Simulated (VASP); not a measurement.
Here is a VASP 6.6.1 calculation.

The input INCAR:

```
  ALGO = Normal
  EDIFF = 1E-6
  ENCUT = 500
  GGA = PE
  GGA_COMPAT = False
  ISIF = 2
  ISMEAR = -1
  IVDW = 12
  LASPH = True
  LCHARG = False
  LREAL = False
  LWAVE = False
  NBANDS = 26
  NELM = 120
  PREC = Accurate
  SIGMA = 0.1
```

File KPOINTS:

```
k-points
0
Gamma
  4 4 4
```

Contents of POSCAR:

```
RbSbCl3
1.0
    5.4887448073      0.0000000000      0.0000000000
    0.0000000000      5.4887448073      0.0000000000
    0.0000000000      0.0000000000      5.4887448073
Rb Sb Cl
1 1 3
Direct
    0.0000000000      0.0000000000      0.0000000000
    0.5000000000      0.5000000000      0.5000000000
    0.0000000000      0.5000000000      0.5000000000
    0.5000000000      0.0000000000      0.5000000000
    0.5000000000      0.5000000000      0.0000000000
```

Potentials or basis: VASP PAW PBE potentials, release 64 (Rb_sv, Sb, Cl).

Command:

```sh
$ cat potpaw_PBE.64/Rb_sv/POTCAR potpaw_PBE.64/Sb/POTCAR potpaw_PBE.64/Cl/POTCAR > POTCAR
$ mpirun -np 1 vasp_std > vasp.out
```

(1) What does it give for the band gap on the k mesh?

(2) Predict the dispersion energy per atom.

(3) Predict the pressure.

Answers

(1) zero (an odd number of electrons rules out a gap without spin polarisation).

(2) -0.212 eV.

(3) -0.2 GPa.

Caveat: three body term missing; spin-orbit coupling is left out, which moves the levels of the heavy elements; an odd number of electrons without spin polarisation forces a metal; a magnetic or distorted state may lie lower.

The PBE+D3(BJ) single point behind this (5 atoms in its input) took 30 s (wall time) on one MPI rank of Intel Xeon (Emerald Rapids). The host was shared with other jobs, which can slow a run.
